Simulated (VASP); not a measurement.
# Be3CdTe4 (P-43m) in VASP: single point with PBE

Aim: the single point of Be3CdTe4 with PBE.

All numbers are computed with VASP 6.6.1; they aren't measurements. Logs are shortened: lines on timing, memory, paths and dates and some standing lists are left out, and cuts for length are marked.

## Step 1: The cell of the first run

Symmetry: P-43m, No. 215, cubic system. Conventional cell: a = 5.911 Å, b = 5.911 Å, c = 5.911 Å, α = 90.00°, β = 90.00°, γ = 90.00°. Be (site symmetry -42m) has 4 Te at 2.50 Å within 3.3 Å. Within 3.6 Å of Cd (site symmetry -43m) lie 4 Te at 2.76 Å. Te (site symmetry 3m) has 3 Be at 2.50 Å and 1 Cd at 2.76 Å within 3.3 Å.

The cell was generated, and may not be a known phase.

## Step 2: Single point, PBE

INCAR reads:

```
  ALGO = Normal
  EDIFF = 1E-6
  ENCUT = 600
  GGA = PE
  GGA_COMPAT = False
  ISIF = 2
  ISMEAR = 0
  LASPH = True
  LCHARG = False
  LREAL = False
  LWAVE = False
  NBANDS = 31
  NELM = 120
  PREC = Accurate
  SIGMA = 0.2
```

KPOINTS reads:

```
k-points
0
Gamma
  3 3 3
```

POSCAR reads:

```
Be3CdTe4
1.0
    5.9107521170      0.0000000000      0.0000000000
    0.0000000000      5.9107521170      0.0000000000
    0.0000000000      0.0000000000      5.9107521170
Be Cd Te
3 1 4
Direct
    0.0000000000      0.5000000000      0.5000000000
    0.5000000000      0.5000000000      0.0000000000
    0.5000000000      0.0000000000      0.5000000000
    0.0000000000      0.0000000000      0.0000000000
    0.7308212719      0.7308212719      0.2691787281
    0.7308212719      0.2691787281      0.7308212719
    0.2691787281      0.7308212719      0.7308212719
    0.2691787281      0.2691787281      0.2691787281
```

Potentials or basis: VASP PAW PBE potentials, release 64 (Be, Cd, Te).

Launch:

```console
> cat potpaw_PBE.64/Be/POTCAR potpaw_PBE.64/Cd/POTCAR potpaw_PBE.64/Te/POTCAR > POTCAR
> mpirun -np 1 vasp_std > vasp.out
```

OUTCAR:

```text
EDIFF = 1E-6
   ENCUT = 600
   GGA = PE
   ISIF = 2
   ISMEAR = 0
   LASPH = True
   LREAL = False
   NELM = 120
   PREC = Accurate

 ion  position               nearest neighbor table
   1  0.000  0.500  0.500-   5 2.50   6 2.50   7 2.50   8 2.50
   2  0.500  0.500  0.000-   5 2.50   6 2.50   7 2.50   8 2.50
   3  0.500  0.000  0.500-   5 2.50   6 2.50   7 2.50   8 2.50
   4  0.000  0.000  0.000-   5 2.76   6 2.76   7 2.76   8 2.76
   5  0.731  0.731  0.269-   1 2.50   2 2.50   3 2.50   4 2.76
   6  0.731  0.269  0.731-   1 2.50   2 2.50   3 2.50   4 2.76
   7  0.269  0.731  0.731-   1 2.50   2 2.50   3 2.50   4 2.76
   8  0.269  0.269  0.269-   1 2.50   2 2.50   3 2.50   4 2.76

  LATTYP: Found a simple cubic cell.
 ALAT       =     5.9107521170

  Lattice vectors:

 A1 = (   5.9107521170,   0.0000000000,   0.0000000000)
 A2 = (   0.0000000000,   5.9107521170,   0.0000000000)
 A3 = (   0.0000000000,   0.0000000000,   5.9107521170)

Analysis of symmetry for initial positions (statically):
=====================================================================
 Subroutine PRICEL returns:
 Original cell was already a primitive cell.

 Routine SETGRP: Setting up the symmetry group for a
 simple cubic supercell.

 Subroutine GETGRP returns: Found 24 space group operations
 (whereof 24 operations were pure point group operations)
 out of a pool of 48 trial point group operations.

The static configuration has the point symmetry T_d .

Analysis of symmetry for dynamics (positions and initial velocities):
=====================================================================
 Subroutine PRICEL returns:
 Original cell was already a primitive cell.

 Routine SETGRP: Setting up the symmetry group for a
 simple cubic supercell.

 Subroutine GETGRP returns: Found 24 space group operations
 (whereof 24 operations were pure point group operations)
 out of a pool of 48 trial point group operations.

The dynamic configuration has the point symmetry T_d .

 Subroutine INISYM returns: Found 24 space group operations
 (whereof 24 operations are pure point group operations),
 and found     1 'primitive' translations

----------------------------------------------------------------------------------------

                                     Primitive cell

  volume of cell :     206.5039

  direct lattice vectors                    reciprocal lattice vectors
     5.910752117  0.000000000  0.000000000     0.169183207  0.000000000  0.000000000
     0.000000000  5.910752117  0.000000000     0.000000000  0.169183207  0.000000000
     0.000000000  0.000000000  5.910752117     0.000000000  0.000000000  0.169183207

  length of vectors
     5.910752117  5.910752117  5.910752117     0.169183207  0.169183207  0.169183207

  position of ions in fractional coordinates (direct lattice)
     0.000000000  0.500000000  0.500000000
     0.500000000  0.500000000  0.000000000
     0.500000000  0.000000000  0.500000000
     0.000000000  0.000000000  0.000000000
     0.730821272  0.730821272  0.269178728
     0.730821272  0.269178728  0.730821272
     0.269178728  0.730821272  0.730821272
     0.269178728  0.269178728  0.269178728

  ion indices of the primitive-cell ions
   primitive index   ion index
                 1           1
                 2           2
                 3           3
                 4           4
                 5           5
                 6           6
                 7           7
                 8           8

----------------------------------------------------------------------------------------

 KPOINTS: k-points

Automatic generation of k-mesh.
 Grid dimensions read from file:
 generate k-points for:    3    3    3

 Generating k-lattice:

  Cartesian coordinates                     Fractional coordinates (reciprocal lattice)
     0.056394402  0.000000000  0.000000000     0.333333333  0.000000000  0.000000000
     0.000000000  0.056394402  0.000000000     0.000000000  0.333333333  0.000000000
     0.000000000  0.000000000  0.056394402     0.000000000  0.000000000  0.333333333

  Length of vectors
     0.056394402  0.056394402  0.056394402

  Shift w.r.t. Gamma in fractional coordinates (k-lattice)
     0.000000000  0.000000000  0.000000000

 Subroutine IBZKPT returns following result:
 ===========================================

 Found      4 irreducible k-points:

 Following reciprocal coordinates:
            Coordinates               Weight
  0.000000  0.000000  0.000000      1.000000
  0.333333  0.000000  0.000000      6.000000
  0.333333  0.333333  0.000000     12.000000
  0.333333  0.333333  0.333333      8.000000
   k-points           NKPTS =      4   k-points in BZ     NKDIM =      4   number of bands    NBANDS=     31
   number of dos      NEDOS =    301   number of ions     NIONS =      8
   total plane-waves  NPLWV = 110592
   dimension x,y,z NGX =    48 NGY =   48 NGZ =   48
   dimension x,y,z NGXF=    96 NGYF=   96 NGZF=   96
   ions per type =               3   1   4
   NGX,Y,Z   is equivalent  to a cutoff of  13.50, 13.50, 13.50 a.u.
   NGXF,Y,Z  is equivalent  to a cutoff of  27.00, 27.00, 27.00 a.u.
 SYSTEM =  unknown system
   PREC   = accura    normal or accurate (medium, high low for compatibility)
   ISTART =      0    job   : 0-new  1-cont  2-samecut
   ICHARG =      2    charge: 1-file 2-atom 10-const
   ISPIN  =      1    spin polarized calculation?
   LNONCOLLINEAR =      F non collinear calculations
   LSORBIT =      F    spin-orbit coupling
   LASPH  =      T    aspherical Exc in radial PAW
   ENCUT  =  600.0 eV  44.10 Ry    6.64 a.u.  11.81 11.81 11.81*2*pi/ulx,y,z
   NELM   =    120;   NELMIN=  2; NELMDL= -5     # of ELM steps
   EDIFF  = 0.1E-05   stopping-criterion for ELM
   LREAL  =      F    real-space projection
   EDIFFG = 0.1E-04   stopping-criterion for IOM
   NSW    =      0    number of steps for IOM
   IBRION =     -1    ionic relax: 0-MD 1-quasi-New 2-CG
   NFREE  =      0    steps in history (QN), initial steepest desc. (CG)
   ISIF   =      2    stress and relaxation
   ISYM   =      2    0-nonsym 1-usesym 2-fastsym
   POTIM  = 0.5000    time-step for ionic-motion
   TEBEG  =    0.0;   TEEND  =   0.0 temperature during run
   PSTRESS=    0.0 pullay stress
   NELECT =      42.0000    total number of electrons
   NUPDOWN=      -1.0000    fix difference up-down
   EMIN   =  10.00;   EMAX   =-10.00  energy-range for DOS
   EFERMI =   0.00;   METHOD = LEGACY
   ISMEAR =     0;   SIGMA  =   0.20  broadening in eV -4-tet -1-fermi 0-gaus
   EFERMI_NEDOS =   21; number of points for ismear=-14 and -15
   IALGO  =     38    algorithm
   IMIX   =      4    mixing-type and parameters
     AMIX     =   0.40;   BMIX     =  1.00
     AMIX_MAG =   1.60;   BMIX_MAG =  1.00
  volume/ion in A,a.u.               =      25.81       174.19
  Fermi-wavevector in a.u.,A,eV,Ry     =   0.962754  1.819341 12.611167  0.926895
  Thomas-Fermi vector in A             =   2.092240
   LORBIT       =      0    0 simple, 1 ext, 2 COOP (PROOUT), +10 PAW based schemes
   GGA     = PE    functional components
   LHFCALC =     F    Hartree Fock is set to
   AEXX    =    0.0000 exact exchange contribution
   IVDW    =     0    specifies the selected vdW correction
   LEPSILON=     F    determine dielectric tensor
   LRPA    =     F    only Hartree local field effects (RPA)
 non-spin polarized calculation
 Gauss-broadening in eV      SIGMA  =   0.20
  energy-cutoff  :      600.00
  volume of cell :      206.50
 maximum number of plane-waves:      6931
 NGX is ok and might be reduce to    48

 number of electron      42.0000002 magnetization

 Free energy of the ion-electron system (eV)
  ---------------------------------------------------
  ext. energy  EPLUGINS =         0.00000000
  ---------------------------------------------------
  free energy    TOTEN  =       -27.11497443 eV

  energy without entropy =      -27.11497443  energy(sigma->0) =      -27.11497443

 E-fermi :   4.9459     XC(G=0):  -8.8397

 val. band max:        4.0131636018   @ k =   0.0000   0.0000   0.0000
 cond. band min:       5.8805484644   @ k =   0.0000   0.0000   0.0000
 fundamental gap:      1.8673848626
 Fermi energy:         4.9459112624

 k-point     1 :       0.0000    0.0000    0.0000
  band No.  band energies     occupation
      1      -7.8434      2.00000
      2      -6.4800      2.00000
      3      -6.4800      2.00000
      4      -6.4800      2.00000
      5      -4.0836      2.00000
      6      -4.0836      2.00000
[... 23 lines left out ...]
     30       8.0303      0.00000
     31       8.0303      0.00000

 k-point     2 :       0.3333    0.0000    0.0000
  band No.  band energies     occupation
      1      -7.5911      2.00000
      2      -6.8506      2.00000
      3      -6.4736      2.00000
      4      -6.4736      2.00000
      5      -4.1337      2.00000
      6      -4.0774      2.00000
[... 23 lines left out ...]
     30       9.3546      0.00000
     31       9.3546      0.00000

 k-point     3 :       0.3333    0.3333    0.0000
  band No.  band energies     occupation
      1      -7.3741      2.00000
      2      -6.7678      2.00000
      3      -6.7516      2.00000
      4      -6.5359      2.00000
      5      -4.1143      2.00000
      6      -4.0784      2.00000
[... 23 lines left out ...]
     30       9.1373      0.00000
     31       9.4873      0.00000

 k-point     4 :       0.3333    0.3333    0.3333
  band No.  band energies     occupation
      1      -7.1957      2.00000
      2      -6.7523      2.00000
      3      -6.7523      2.00000
      4      -6.7023      2.00000
      5      -4.0919      2.00000
      6      -4.0623      2.00000
[... 23 lines left out ...]
     30       9.0163      0.00000
     31       9.1841      0.00000

------------------------ aborting loop because EDIFF is reached ----------------------------------------

  FORCE on cell =-STRESS in cart. coord.  units (eV):
  Direction    XX          YY          ZZ          XY          YZ          ZX
  --------------------------------------------------------------------------------------
  -------------------------------------------------------------------------------------
  Total        0.2844459      0.2844459      0.2844459      0.0000000      0.0000000     -0.0000000
  in kB        2.2068970      2.2068970      2.2068970      0.0000000      0.0000000     -0.0000000
  external PRESSURE =       2.2068970 kB  Pullay stress =       0.0000000 kB

 VOLUME and BASIS-vectors are now :
 -----------------------------------------------------------------------------
  energy-cutoff  :      600.00
  volume of cell :      206.50
      direct lattice vectors                 reciprocal lattice vectors
     5.910752117  0.000000000  0.000000000     0.169183207  0.000000000  0.000000000
     0.000000000  5.910752117  0.000000000     0.000000000  0.169183207  0.000000000
     0.000000000  0.000000000  5.910752117     0.000000000  0.000000000  0.169183207

 POSITION                                       TOTAL-FORCE (eV/Angst)
 -----------------------------------------------------------------------------------
      0.00000      2.95538      2.95538         0.000000     -0.000000      0.000000
      2.95538      2.95538      0.00000         0.000000     -0.000000      0.000000
      2.95538      0.00000      2.95538         0.000000      0.000000      0.000000
      0.00000      0.00000      0.00000        -0.000000      0.000000      0.000000
      4.31970      4.31970      1.59105        -0.000377     -0.000377      0.000377
      4.31970      1.59105      4.31970        -0.000377      0.000377     -0.000377
      1.59105      4.31970      4.31970         0.000377     -0.000377     -0.000377
      1.59105      1.59105      1.59105         0.000377      0.000377      0.000377
 -----------------------------------------------------------------------------------
    total drift:                               -0.000000     -0.000000      0.000000

  FREE ENERGIE OF THE ION-ELECTRON SYSTEM (eV)
  ---------------------------------------------------
  free  energy   TOTEN  =       -27.1149744335 eV

  energy  without entropy=      -27.1149744334  energy(sigma->0) =      -27.11497443
```

Wall time 40 s (1 thread of Intel Xeon 8481C, shared host); peak memory 0.32 GiB.

What came out:

```
Free energy            : -27.1150 eV
Pressure               : 0.2 GPa
Band gap on the k mesh : 1.87 eV
```

Caveat: spin-orbit coupling is left out, which moves the levels of the heavy elements; an odd mesh through Γ misses points on the zone boundary, where band edges can lie.
